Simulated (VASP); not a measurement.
# BP in VASP: single point with HSE06

Aim: the single point of BP with HSE06.

Program: VASP 6.6.1. These are calculated values, not measurements. Logs are shortened: lines on timing, memory, paths and dates and some standing lists are left out, and cuts for length are marked.

### Step 1. The cell of the first run

The cell holds a slab with vacuum, 2 atoms: a = 3.160 Å, b = 3.160 Å, c = 21.320 Å, α = 90.00°, β = 90.00°, γ = 120.00°.

### Step 2. Single point, HSE06

Input file POSCAR:

```
BP
1.0
    3.1603592422      0.0000000000      0.0000000000
   -1.5801796211      2.7369513888      0.0000000000
    0.0000000000      0.0000000000     21.3200000000
B P
1 1
Direct
    0.3333333333      0.6666666667      0.6455185802
    0.0000000000      0.0000000000      0.6442204892
```

Input file INCAR.step1:

```
SYSTEM = BP
ALGO = Normal
DIPOL = 0.5 0.5 0.645
EDIFF = 1E-5
ENCUT = 420
GGA = PE
GGA_COMPAT = .False.
IDIPOL = 3
ISIF = 2
ISMEAR = 0
LASPH = .True.
LCHARG = .False.
LDIPOL = .True.
LREAL = .False.
LWAVE = .True.
NBANDS = 11
NELM = 120
NELMDL = -8
PREC = Accurate
SIGMA = 0.04
```

Input file INCAR.step2:

```
SYSTEM = BP
ALGO = Normal
DIPOL = 0.5 0.5 0.645
EDIFF = 1E-6
ENCUT = 420
GGA = PE
GGA_COMPAT = .False.
HFSCREEN = 0.2079
IDIPOL = 3
ISIF = 2
ISMEAR = 0
ISTART = 1
LASPH = .True.
LCHARG = .False.
LDIPOL = .True.
LHFCALC = .True.
LREAL = .False.
LWAVE = .False.
NBANDS = 11
NELM = 120
PREC = Accurate
PRECFOCK = Normal
SIGMA = 0.04
```

Input file KPOINTS:

```
k-points
0
Gamma
  6 6 1
  0 0 0
```

Potentials or basis: VASP PAW PBE potentials, release 64 (B, P).

Run with:

```bash
$ cat potpaw_PBE.64/B/POTCAR potpaw_PBE.64/P/POTCAR > POTCAR
$ cp INCAR.step1 INCAR
$ mpirun -np 1 vasp_std > vasp.out
$ cp INCAR.step2 INCAR
$ mpirun -np 1 vasp_std > vasp.out
```

OUTCAR:

```text
SYSTEM = BP
   EDIFF = 1E-6
   ENCUT = 420
   GGA = PE
   HFSCREEN = 0.2079
   ISIF = 2
   ISMEAR = 0
   ISTART = 1
   LASPH = .True.
   LHFCALC = .True.
   LREAL = .False.
   NELM = 120
   PREC = Accurate
   PRECFOCK = Normal

 ion  position               nearest neighbor table
   1  0.333  0.667  0.646-   2 1.82   2 1.82   2 1.82
   2  0.000  0.000  0.644-   1 1.82   1 1.82   1 1.82

  LATTYP: Found a hexagonal cell.
 ALAT       =     3.1603592422
 C/A-ratio  =     6.7460685214

  Lattice vectors:

 A1 = (   3.1603592422,   0.0000000000,   0.0000000000)
 A2 = (  -1.5801796211,   2.7369513888,   0.0000000000)
 A3 = (   0.0000000000,   0.0000000000,  21.3200000000)

Analysis of symmetry for initial positions (statically):
=====================================================================
 Subroutine PRICEL returns:
 Original cell was already a primitive cell.

 Routine SETGRP: Setting up the symmetry group for a
 hexagonal supercell.

 Subroutine GETGRP returns: Found  6 space group operations
 (whereof  6 operations were pure point group operations)
 out of a pool of 24 trial point group operations.

The static configuration has the point symmetry C_3v.

Analysis of symmetry for dynamics (positions and initial velocities):
=====================================================================
 Subroutine PRICEL returns:
 Original cell was already a primitive cell.

 Routine SETGRP: Setting up the symmetry group for a
 hexagonal supercell.

 Subroutine GETGRP returns: Found  6 space group operations
 (whereof  6 operations were pure point group operations)
 out of a pool of 24 trial point group operations.

The dynamic configuration has the point symmetry C_3v.

 Subroutine INISYM returns: Found  6 space group operations
 (whereof  6 operations are pure point group operations),
 and found     1 'primitive' translations

----------------------------------------------------------------------------------------

                                     Primitive cell

  volume of cell :     184.4127

  direct lattice vectors                    reciprocal lattice vectors
     3.160359242  0.000000000  0.000000000     0.316419724  0.182685013  0.000000000
    -1.580179621  2.736951389  0.000000000     0.000000000  0.365370026  0.000000000
     0.000000000  0.000000000 21.320000000     0.000000000  0.000000000  0.046904315

  length of vectors
     3.160359242  3.160359242 21.320000000     0.365370026  0.365370026  0.046904315

  position of ions in fractional coordinates (direct lattice)
     0.333333333  0.666666667  0.645518580
     0.000000000  0.000000000  0.644220489

  ion indices of the primitive-cell ions
   primitive index   ion index
                 1           1
                 2           2

----------------------------------------------------------------------------------------

 KPOINTS: k-points

Automatic generation of k-mesh.
 Grid dimensions read from file:
 generate k-points for:    6    6    1

 Generating k-lattice:

  Cartesian coordinates                     Fractional coordinates (reciprocal lattice)
     0.052736621  0.030447502  0.000000000     0.166666667  0.000000000  0.000000000
     0.000000000  0.060895004  0.000000000     0.000000000  0.166666667  0.000000000
     0.000000000  0.000000000  0.046904315     0.000000000  0.000000000  1.000000000

  Length of vectors
     0.060895004  0.060895004  0.046904315

  Shift w.r.t. Gamma in fractional coordinates (k-lattice)
     0.000000000  0.000000000  0.000000000

 Subroutine IBZKPT returns following result:
 ===========================================

 Found      7 irreducible k-points:

 Following reciprocal coordinates:
            Coordinates               Weight
  0.000000  0.000000  0.000000      1.000000
  0.166667 -0.000000  0.000000      6.000000
  0.333333 -0.000000  0.000000      6.000000
  0.500000  0.000000  0.000000      3.000000
  0.166667  0.166667  0.000000      6.000000
  0.333333  0.166667  0.000000     12.000000
  0.333333  0.333333  0.000000      2.000000
   k-points           NKPTS =      7   k-points in BZ     NKDIM =     36   number of bands    NBANDS=     11
   number of dos      NEDOS =    301   number of ions     NIONS =      2
   total plane-waves  NPLWV =  82944
   dimension x,y,z NGX =    24 NGY =   24 NGZ =  144
   dimension x,y,z NGXF=    48 NGYF=   48 NGZF=  288
   ions per type =               1   1
   NGX,Y,Z   is equivalent  to a cutoff of  12.62, 12.62, 11.23 a.u.
   NGXF,Y,Z  is equivalent  to a cutoff of  25.25, 25.25, 22.46 a.u.
 SYSTEM =  BP
   PREC   = accura    normal or accurate (medium, high low for compatibility)
   ISTART =      1    job   : 0-new  1-cont  2-samecut
   ICHARG =      0    charge: 1-file 2-atom 10-const
   ISPIN  =      1    spin polarized calculation?
   LNONCOLLINEAR =      F non collinear calculations
   LSORBIT =      F    spin-orbit coupling
   LASPH  =      T    aspherical Exc in radial PAW
   ENCUT  =  420.0 eV  30.87 Ry    5.56 a.u.   5.28  5.28 35.63*2*pi/ulx,y,z
   NELM   =    120;   NELMIN=  2; NELMDL=  0     # of ELM steps
   EDIFF  = 0.1E-05   stopping-criterion for ELM
   LREAL  =      F    real-space projection
   EDIFFG = 0.1E-04   stopping-criterion for IOM
   NSW    =      0    number of steps for IOM
   IBRION =     -1    ionic relax: 0-MD 1-quasi-New 2-CG
   NFREE  =      0    steps in history (QN), initial steepest desc. (CG)
   ISIF   =      2    stress and relaxation
   ISYM   =      3    0-nonsym 1-usesym 2-fastsym
   POTIM  = 0.5000    time-step for ionic-motion
   TEBEG  =    0.0;   TEEND  =   0.0 temperature during run
   PSTRESS=    0.0 pullay stress
   NELECT =       8.0000    total number of electrons
   NUPDOWN=      -1.0000    fix difference up-down
   EMIN   =  10.00;   EMAX   =-10.00  energy-range for DOS
   EFERMI =   0.00;   METHOD = LEGACY
   ISMEAR =     0;   SIGMA  =   0.04  broadening in eV -4-tet -1-fermi 0-gaus
   EFERMI_NEDOS =   21; number of points for ismear=-14 and -15
   IALGO  =     38    algorithm
   IMIX   =      1    mixing-type and parameters
     AMIX     =   0.40;   BMIX     =  1.00
     AMIX_MAG =   1.60;   BMIX_MAG =  1.00
  volume/ion in A,a.u.               =      92.21       622.24
  Fermi-wavevector in a.u.,A,eV,Ry     =   0.575230  1.087026  4.502020  0.330889
  Thomas-Fermi vector in A             =   1.617240
   LORBIT       =      0    0 simple, 1 ext, 2 COOP (PROOUT), +10 PAW based schemes
   GGA     = PE    functional components
   LHFCALC =     T    Hartree Fock is set to
   PRECFOCK=normal    Normal, Fast or Accurate (Low or Medium for compatibility)
   ENCUT4O =  -1.0   cutoff for four orbital integrals eV
   NKREDX  =     1    reduce k-point grid by
   NKREDY  =     1    reduce k-point grid by
   NKREDZ  =     1    reduce k-point grid by
   AEXX    =    0.2500 exact exchange contribution
   HFSCREEN=    0.2079 screening length (either q_TF or 0.3 A-1)
   HFSCREENC=   0.2079 screening length for correlation (either q_TF or 0.3 A-1)
   ENCUTFOCK=  -1.0 apply spherical cutoff to Coloumb kernel
   IVDW    =     0    specifies the selected vdW correction
   LEPSILON=     F    determine dielectric tensor
   LRPA    =     F    only Hartree local field effects (RPA)
 non-spin polarized calculation
 Gauss-broadening in eV      SIGMA  =   0.04
  energy-cutoff  :      420.00
  volume of cell :      184.41
 maximum number of plane-waves:      3627
 NGX is ok and might be reduce to    24
  NGX = 16; NGY = 16; NGZ =108

 number of electron       8.0000001 magnetization

 dipolmoment           0.000000      0.000000      0.000545 electrons x Angstroem

 Free energy of the ion-electron system (eV)
  ---------------------------------------------------
  ext. energy  EPLUGINS =         0.00000000
  ---------------------------------------------------
  free energy    TOTEN  =       -13.92608666 eV

  energy without entropy =      -13.92608666  energy(sigma->0) =      -13.92608666

 E-fermi :  -3.5466     XC(G=0):  -1.6798

 val. band max:       -3.7953939897   @ k =   0.3333   0.3333   0.0000
 cond. band min:      -2.5000063120   @ k =   0.3333   0.3333   0.0000
 fundamental gap:      1.2953876778
 Fermi energy:        -3.5466490634

 k-point     1 :       0.0000    0.0000    0.0000
  band No.  band energies     occupation
      1     -19.4480      2.00000
      2      -8.7886      2.00000
      3      -5.8557      2.00000
      4      -5.8557      2.00000
      5       0.3575      0.00000
      6       1.4649      0.00000
      7       1.7121      0.00000
      8       1.8667      0.00000
      9       1.8667      0.00000
     10       2.5950      0.00000
     11       2.8069      0.00000

 k-point     2 :       0.1667   -0.0000    0.0000
  band No.  band energies     occupation
      1     -18.9653      2.00000
      2      -8.2425      2.00000
      3      -7.8308      2.00000
      4      -6.6152      2.00000
      5       0.8425      0.00000
      6       1.2692      0.00000
      7       2.0130      0.00000
      8       2.2729      0.00000
      9       3.1433      0.00000
     10       3.4118      0.00000
     11       3.6202      0.00000

 k-point     3 :       0.3333   -0.0000    0.0000
  band No.  band energies     occupation
      1     -17.5841      2.00000
      2     -11.2509      2.00000
      3      -7.6917      2.00000
      4      -6.6677      2.00000
      5       0.2690      0.00000
      6       0.5541      0.00000
      7       2.5516      0.00000
      8       3.6681      0.00000
      9       3.9408      0.00000
     10       4.7967      0.00000
     11       5.0579      0.00000

 k-point     4 :       0.5000    0.0000    0.0000
  band No.  band energies     occupation
      1     -16.1717      2.00000
      2     -13.4540      2.00000
      3      -8.1129      2.00000
      4      -5.0632      2.00000
      5      -1.8750      0.00000
      6      -0.0740      0.00000
      7       4.7692      0.00000
      8       5.5899      0.00000
      9       6.2522      0.00000
     10       6.4085      0.00000
     11       6.6954      0.00000

 k-point     5 :       0.1667    0.1667    0.0000
  band No.  band energies     occupation
      1     -18.0265      2.00000
      2      -9.8986      2.00000
      3      -8.2596      2.00000
      4      -7.1713      2.00000
      5       1.7115      0.00000
      6       1.9190      0.00000
      7       2.2722      0.00000
      8       3.0944      0.00000
      9       3.3832      0.00000
     10       4.0028      0.00000
     11       4.2259      0.00000

 k-point     6 :       0.3333    0.1667    0.0000
  band No.  band energies     occupation
      1     -16.3838      2.00000
      2     -12.5499      2.00000
      3      -9.4939      2.00000
      4      -5.2582      2.00000
      5      -1.1869      0.00000
      6       2.1449      0.00000
      7       4.1019      0.00000
      8       4.5874      0.00000
      9       5.5933      0.00000
     10       5.6151      0.00000
     11       6.2677      0.00000

 k-point     7 :       0.3333    0.3333    0.0000
  band No.  band energies     occupation
      1     -15.3918      2.00000
      2     -12.9727      2.00000
      3     -11.1131      2.00000
      4      -3.7954      2.00000
      5      -2.5000      0.00000
      6       3.2189      0.00000
      7       4.6844      0.00000
      8       5.6768      0.00000
      9       6.9307      0.00000
     10       7.8773      0.00000
     11       8.0888      0.00000

------------------------ aborting loop because EDIFF is reached ----------------------------------------

 vacuum level on the upper side and lower side of the slab       (xc-potential included)         0.005        -0.006

  FORCE on cell =-STRESS in cart. coord.  units (eV):
  Direction    XX          YY          ZZ          XY          YZ          ZX
  --------------------------------------------------------------------------------------
  -------------------------------------------------------------------------------------
  Total        1.3057594      1.3057594     -0.0136499      0.0000000      0.0000000     -0.0000000
  in kB       11.3444382     11.3444382     -0.1185900      0.0000000      0.0000000     -0.0000000
  external PRESSURE =       7.5234288 kB  Pullay stress =       0.0000000 kB

 VOLUME and BASIS-vectors are now :
 -----------------------------------------------------------------------------
  energy-cutoff  :      420.00
  volume of cell :      184.41
      direct lattice vectors                 reciprocal lattice vectors
     3.160359242  0.000000000  0.000000000     0.316419724  0.182685013  0.000000000
    -1.580179621  2.736951389  0.000000000     0.000000000  0.365370026  0.000000000
     0.000000000  0.000000000 21.320000000     0.000000000  0.000000000  0.046904315

 POSITION                                       TOTAL-FORCE (eV/Angst)
 -----------------------------------------------------------------------------------
     -0.00000      1.82463     13.76246        -0.000000     -0.000000     -0.070265
      0.00000      0.00000     13.73478         0.000000      0.000000      0.070265
 -----------------------------------------------------------------------------------
    total drift:                                0.000000     -0.000000     -0.000046

  FREE ENERGIE OF THE ION-ELECTRON SYSTEM (eV)
  ---------------------------------------------------
  free  energy   TOTEN  =       -13.9260866638 eV

  energy  without entropy=      -13.9260866638  energy(sigma->0) =      -13.92608666

 vacuum level on the upper side and lower side of the slab         1.546         1.535
```

It took 4.3 min on 1 thread of Intel Xeon 8481C, shared host; peak memory 0.36 GiB.

What came out:

- Free energy: -13.9261 eV
- Largest force: 0.070 eV/Å
- Band gap on the k mesh: 1.30 eV

Forces on the atoms (eV/Å):
```
B    0.000  0.000 -0.070
P    0.000  0.000  0.070
```

Caveat: the PAW data sets were made with another functional, which shifts forces and pressure a little.
